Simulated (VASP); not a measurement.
FeNi3, 4 atoms in the cell. The structure is tetragonal, space group I4/mmm (No. 139). The conventional cell has a = 3.361 Å, b = 3.361 Å, c = 6.732 Å, α = 90.00°, β = 90.00°, γ = 90.00°. Fe (site symmetry 4/mmm) has 12 Ni at 2.38 Å within 3.1 Å. Ni (site symmetry 4/mmm) has 4 Fe at 2.38 Å and 8 Ni at 2.38 Å within 3.1 Å. Within 3.1 Å of Ni (site symmetry -4m2) lie 8 Ni at 2.38 Å and 4 Fe at 2.38 Å. 

```yaml
Program: VASP 6.6.1
Task: single point
Functional: PBEsol
Potentials_or_basis: VASP PAW PBE potentials, release 64 (Fe, Ni)
Cutoff: 520 eV
k_mesh: 16 × 16 × 16
Occupations: gaussian, width 0.1 eV
Spin: no spin polarisation
Dipole_correction: no
Further_INCAR_settings: ALGO = Fast; EDIFF = 1e-06; NBANDS = 27
```

Potentials or basis: VASP PAW PBE potentials, release 64 (Fe, Ni).

The run is started by

```bash
$ cat potpaw_PBE.64/Fe/POTCAR potpaw_PBE.64/Ni/POTCAR > POTCAR
$ mpirun -np 1 vasp_std > vasp.out
```

Hardware: 1 thread of Intel(R) Xeon(R) 6975P-C (Granite Rapids), with other jobs on the host.

How long does it take, and how much memory?

Wall time 3.2 min on 1 thread of Intel(R) Xeon(R) 6975P-C (Granite Rapids) (shared host), peak memory 0.43 GiB. Counts: scf iterations 17, k points 349.
